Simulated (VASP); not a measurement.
# MoN2 (P4/mbm) in VASP: single point with PBEsol

Aim: the single point of MoN2 with PBEsol.

Everything below comes from runs of VASP 6.6.1. Logs are shortened: lines on timing, memory, paths and dates and some standing lists are left out, and cuts for length are marked.

## 1. The cell of the first run

The structure is tetragonal, space group P4/mbm (No. 127). The conventional cell has a = 4.288 Å, b = 4.288 Å, c = 2.729 Å, α = 90.00°, β = 90.00°, γ = 90.00°. Mo (site symmetry 4/m) has 16 N at 2.20 to 3.00 Å and 6 Mo at 2.73 to 3.03 Å within 3.1 Å. N (site symmetry m2m) has 1 N at 1.37 Å within 1.8 Å.

## 2. Single point, PBEsol

The input, INCAR:

```
  PREC = Accurate
  ENCUT = 1330
  EDIFF = 1E-6
  ISMEAR = -1
  SIGMA = 0.05
  LREAL = False
  LASPH = True
  NELM = 120
  ALGO = Normal
  ISIF = 2
  LWAVE = False
  LCHARG = False
  GGA = PS
  NBANDS = 33
  GGA_COMPAT = False
```

The input, KPOINTS:

```
Automatic mesh
0
Gamma
  5 5 7
```

The input, POSCAR:

```
MoN2
1.0
    4.2876318073      0.0000000000      0.0000000000
    0.0000000000      4.2876318073      0.0000000000
    0.0000000000      0.0000000000      2.7290029633
Mo N
2 4
Direct
    0.5000000000      0.5000000000      0.0000000000
    0.0000000000      0.0000000000      0.0000000000
    0.8874284768      0.3874284768      0.5000000000
    0.1125715232      0.6125715232      0.5000000000
    0.3874284768      0.1125715232      0.5000000000
    0.6125715232      0.8874284768      0.5000000000
```

Potentials or basis: VASP PAW PBE potentials, release 64 (Mo_sv, N_h).

Launch:

```
$ cat potpaw_PBE.64/Mo_sv/POTCAR potpaw_PBE.64/N_h/POTCAR > POTCAR
$ mpirun -np 1 vasp_std > vasp.out
```

OUTCAR:

```text
PREC = Accurate
   ENCUT = 1330
   EDIFF = 1E-6
   ISMEAR = -1
   LREAL = False
   LASPH = True
   NELM = 120
   ISIF = 2
   GGA = PS

 ion  position               nearest neighbor table
   1  0.500  0.500  0.000-   3 2.20   4 2.20   5 2.20   6 2.20   3 2.20   4 2.20   5 2.20   6 2.20
                             2 3.03   2 3.03   2 3.03   2 3.03
   2  0.000  0.000  0.000-   3 2.20   4 2.20   5 2.20   6 2.20   3 2.20   4 2.20   5 2.20   6 2.20
                             1 3.03   1 3.03   1 3.03   1 3.03
   3  0.887  0.387  0.500-   4 1.37   2 2.20   1 2.20   1 2.20   2 2.20
   4  0.113  0.613  0.500-   3 1.37   2 2.20   1 2.20   1 2.20   2 2.20
   5  0.387  0.113  0.500-   6 1.37   2 2.20   1 2.20   1 2.20   2 2.20
   6  0.613  0.887  0.500-   5 1.37   2 2.20   1 2.20   1 2.20   2 2.20

  LATTYP: Found a simple tetragonal cell.
 ALAT       =     4.2876318073
 C/A-ratio  =     0.6364825820

  Lattice vectors:

 A1 = (   4.2876318073,   0.0000000000,   0.0000000000)
 A2 = (   0.0000000000,   4.2876318073,   0.0000000000)
 A3 = (   0.0000000000,   0.0000000000,   2.7290029633)

Analysis of symmetry for initial positions (statically):
=====================================================================
 Subroutine PRICEL returns:
 Original cell was already a primitive cell.

 Routine SETGRP: Setting up the symmetry group for a
 simple tetragonal supercell.

 Subroutine GETGRP returns: Found 16 space group operations
 (whereof  8 operations were pure point group operations)
 out of a pool of 16 trial point group operations.

The static configuration has the point symmetry C_4h.
 The point group associated with its full space group is D_4h.

Analysis of symmetry for dynamics (positions and initial velocities):
=====================================================================
 Subroutine PRICEL returns:
 Original cell was already a primitive cell.

 Routine SETGRP: Setting up the symmetry group for a
 simple tetragonal supercell.

 Subroutine GETGRP returns: Found 16 space group operations
 (whereof  8 operations were pure point group operations)
 out of a pool of 16 trial point group operations.

The dynamic configuration has the point symmetry C_4h.
 The point group associated with its full space group is D_4h.

 Subroutine INISYM returns: Found 16 space group operations
 (whereof  8 operations are pure point group operations),
 and found     1 'primitive' translations

----------------------------------------------------------------------------------------

                                     Primitive cell

  volume of cell :      50.1694

  direct lattice vectors                    reciprocal lattice vectors
     4.287631807  0.000000000  0.000000000     0.233228982  0.000000000  0.000000000
     0.000000000  4.287631807  0.000000000     0.000000000  0.233228982  0.000000000
     0.000000000  0.000000000  2.729002963     0.000000000  0.000000000  0.366434194

  length of vectors
     4.287631807  4.287631807  2.729002963     0.233228982  0.233228982  0.366434194

  position of ions in fractional coordinates (direct lattice)
     0.500000000  0.500000000  0.000000000
     0.000000000  0.000000000  0.000000000
     0.887428477  0.387428477  0.500000000
     0.112571523  0.612571523  0.500000000
     0.387428477  0.112571523  0.500000000
     0.612571523  0.887428477  0.500000000

  ion indices of the primitive-cell ions
   primitive index   ion index
                 1           1
                 2           2
                 3           3
                 4           4
                 5           5
                 6           6

----------------------------------------------------------------------------------------

 KPOINTS: Automatic mesh

Automatic generation of k-mesh.
 Grid dimensions read from file:
 generate k-points for:    5    5    7

 Generating k-lattice:

  Cartesian coordinates                     Fractional coordinates (reciprocal lattice)
     0.046645796  0.000000000  0.000000000     0.200000000  0.000000000  0.000000000
     0.000000000  0.046645796  0.000000000     0.000000000  0.200000000  0.000000000
     0.000000000  0.000000000  0.052347742     0.000000000  0.000000000  0.142857143

  Length of vectors
     0.046645796  0.046645796  0.052347742

  Shift w.r.t. Gamma in fractional coordinates (k-lattice)
     0.000000000  0.000000000  0.000000000

 Subroutine IBZKPT returns following result:
 ===========================================

 Found     24 irreducible k-points:

 Following reciprocal coordinates:
            Coordinates               Weight
  0.000000  0.000000  0.000000      1.000000
  0.200000  0.000000  0.000000      4.000000
  0.400000  0.000000  0.000000      4.000000
  0.200000  0.200000  0.000000      4.000000
  0.400000  0.200000  0.000000      8.000000
  0.400000  0.400000  0.000000      4.000000
[... 16 lines left out ...]
  0.400000  0.200000  0.428571     16.000000
  0.400000  0.400000  0.428571      8.000000
   k-points           NKPTS =     24   k-points in BZ     NKDIM =     24   number of bands    NBANDS=     33
   number of dos      NEDOS =    301   number of ions     NIONS =      6
   total plane-waves  NPLWV =  93312
   dimension x,y,z NGX =    54 NGY =   54 NGZ =   32
   dimension x,y,z NGXF=   108 NGYF=  108 NGZF=   64
   ions per type =               2   4
   NGX,Y,Z   is equivalent  to a cutoff of  20.94, 20.94, 19.49 a.u.
   NGXF,Y,Z  is equivalent  to a cutoff of  41.88, 41.88, 38.99 a.u.
 SYSTEM =  unknown system
   PREC   = accura    normal or accurate (medium, high low for compatibility)
   ISTART =      0    job   : 0-new  1-cont  2-samecut
   ICHARG =      2    charge: 1-file 2-atom 10-const
   ISPIN  =      1    spin polarized calculation?
   LNONCOLLINEAR =      F non collinear calculations
   LSORBIT =      F    spin-orbit coupling
   LASPH  =      T    aspherical Exc in radial PAW
   ENCUT  = 1330.0 eV  97.75 Ry    9.89 a.u.  12.75 12.75  8.11*2*pi/ulx,y,z
   NELM   =    120;   NELMIN=  2; NELMDL= -5     # of ELM steps
   EDIFF  = 0.1E-05   stopping-criterion for ELM
   LREAL  =      F    real-space projection
   EDIFFG = 0.1E-04   stopping-criterion for IOM
   NSW    =      0    number of steps for IOM
   IBRION =     -1    ionic relax: 0-MD 1-quasi-New 2-CG
   NFREE  =      0    steps in history (QN), initial steepest desc. (CG)
   ISIF   =      2    stress and relaxation
   ISYM   =      2    0-nonsym 1-usesym 2-fastsym
   POTIM  = 0.5000    time-step for ionic-motion
   TEBEG  =    0.0;   TEEND  =   0.0 temperature during run
   PSTRESS=    0.0 pullay stress
   NELECT =      48.0000    total number of electrons
   NUPDOWN=      -1.0000    fix difference up-down
   EMIN   =  10.00;   EMAX   =-10.00  energy-range for DOS
   EFERMI =   0.00;   METHOD = LEGACY
   ISMEAR =    -1;   SIGMA  =   0.05  broadening in eV -4-tet -1-fermi 0-gaus
   EFERMI_NEDOS =   21; number of points for ismear=-14 and -15
   IALGO  =     38    algorithm
   IMIX   =      4    mixing-type and parameters
     AMIX     =   0.40;   BMIX     =  1.00
     AMIX_MAG =   1.60;   BMIX_MAG =  1.00
  volume/ion in A,a.u.               =       8.36        56.43
  Fermi-wavevector in a.u.,A,eV,Ry     =   1.613153  3.048417 35.405936  2.602263
  Thomas-Fermi vector in A             =   2.708268
   LORBIT       =      0    0 simple, 1 ext, 2 COOP (PROOUT), +10 PAW based schemes
   GGA     = PS    functional components
   LHFCALC =     F    Hartree Fock is set to
   AEXX    =    0.0000 exact exchange contribution
   IVDW    =     0    specifies the selected vdW correction
   LEPSILON=     F    determine dielectric tensor
   LRPA    =     F    only Hartree local field effects (RPA)
 non-spin polarized calculation
  energy-cutoff  :     1330.00
  volume of cell :       50.17
 maximum number of plane-waves:      5560
 NGX is ok and might be reduce to    54

 number of electron      48.0000002 magnetization

 Free energy of the ion-electron system (eV)
  ---------------------------------------------------
  ext. energy  EPLUGINS =         0.00000000
  ---------------------------------------------------
  free energy    TOTEN  =       -58.84607017 eV

  energy without entropy =      -58.83144886  energy(sigma->0) =      -58.83875952

 E-fermi :  13.2292     XC(G=0): -14.1297

 val. band max:       13.2251995916   @ k =   0.2000   0.2000   0.0000
 cond. band min:      13.2840233091   @ k =   0.4000   0.4000   0.0000
 fundamental gap:      0.0588237174
 Fermi energy:        13.2291720620

 k-point     1 :       0.0000    0.0000    0.0000
  band No.  band energies     occupation
      1     -48.7498      2.00000
      2     -48.6773      2.00000
      3     -23.0271      2.00000
      4     -23.0271      2.00000
      5     -22.6338      2.00000
      6     -22.6338      2.00000
[... 25 lines left out ...]
     32      19.3239      0.00000
     33      20.9951      0.00000

 k-point     2 :       0.2000    0.0000    0.0000
  band No.  band energies     occupation
      1     -48.7428      2.00000
      2     -48.6841      2.00000
      3     -22.9989      2.00000
      4     -22.9904      2.00000
      5     -22.6815      2.00000
      6     -22.6723      2.00000
[... 25 lines left out ...]
     32      18.8562      0.00000
     33      20.4453      0.00000
[... 754 lines left out ...]
     32      18.8794      0.00000
     33      22.2219      0.00000

 k-point    24 :       0.4000    0.4000    0.4286
  band No.  band energies     occupation
      1     -48.5996      2.00000
      2     -48.5932      2.00000
      3     -23.5185      2.00000
      4     -23.5007      2.00000
      5     -22.9028      2.00000
      6     -22.8710      2.00000
[... 25 lines left out ...]
     32      19.6867      0.00000
     33      22.2237      0.00000

------------------------ aborting loop because EDIFF is reached ----------------------------------------

  FORCE on cell =-STRESS in cart. coord.  units (eV):
  Direction    XX          YY          ZZ          XY          YZ          ZX
  --------------------------------------------------------------------------------------
  -------------------------------------------------------------------------------------
  Total        0.1895934      0.1895934      0.1190869      0.0000000      0.0000000      0.0000000
  in kB        6.0547315      6.0547315      3.8030810      0.0000000      0.0000000      0.0000000
  external PRESSURE =       5.3041814 kB  Pullay stress =       0.0000000 kB

 VOLUME and BASIS-vectors are now :
 -----------------------------------------------------------------------------
  energy-cutoff  :     1330.00
  volume of cell :       50.17
      direct lattice vectors                 reciprocal lattice vectors
     4.287631807  0.000000000  0.000000000     0.233228982  0.000000000  0.000000000
     0.000000000  4.287631807  0.000000000     0.000000000  0.233228982  0.000000000
     0.000000000  0.000000000  2.729002963     0.000000000  0.000000000  0.366434194

 POSITION                                       TOTAL-FORCE (eV/Angst)
 -----------------------------------------------------------------------------------
      2.14382      2.14382      0.00000        -0.000000      0.000000      0.000000
      0.00000      0.00000      0.00000        -0.000000      0.000000      0.000000
      3.80497      1.66115      1.36450        -0.027943     -0.027943     -0.000000
      0.48267      2.62648      1.36450         0.027943      0.027943      0.000000
      1.66115      0.48267      1.36450        -0.027943      0.027943      0.000000
      2.62648      3.80497      1.36450         0.027943     -0.027943     -0.000000
 -----------------------------------------------------------------------------------
    total drift:                                0.000000      0.000000      0.000000

  FREE ENERGIE OF THE ION-ELECTRON SYSTEM (eV)
  ---------------------------------------------------
  free  energy   TOTEN  =       -58.8460701727 eV

  energy  without entropy=      -58.8314488617  energy(sigma->0) =      -58.83875952
```

It took 71 s on 1 thread of Intel Xeon 6975P-C (Granite Rapids), shared host; peak memory 0.37 GiB.

Results:

| Quantity | Value |
| --- | --- |
| Free energy | -58.8461 eV |
| Pressure | 0.5 GPa |
| Largest force | 0.040 eV/Å |
| Band gap on the k mesh | zero (bands 24 and 25 overlap by 2.31 eV) |

Forces on the atoms (eV/Å):
```
Mo   0.000  0.000  0.000
Mo   0.000  0.000  0.000
N   -0.028 -0.028  0.000
N    0.028  0.028  0.000
N   -0.028  0.028  0.000
N    0.028 -0.028  0.000
```

Levels at points of the mesh, in eV from the Fermi level:
```tsv
k point	band 21	band 22	band 23	band 24	band 25	band 26	band 27	band 28
(0.00, 0.00, 0.00)	-3.22	-3.22	-2.43	-1.90	0.59	0.59	1.08	1.81
```

Caveat: the PAW data sets were made with another functional, which shifts forces and pressure a little.

The gap in the log of VASP goes by the Fermi energy; the results here count the filled bands.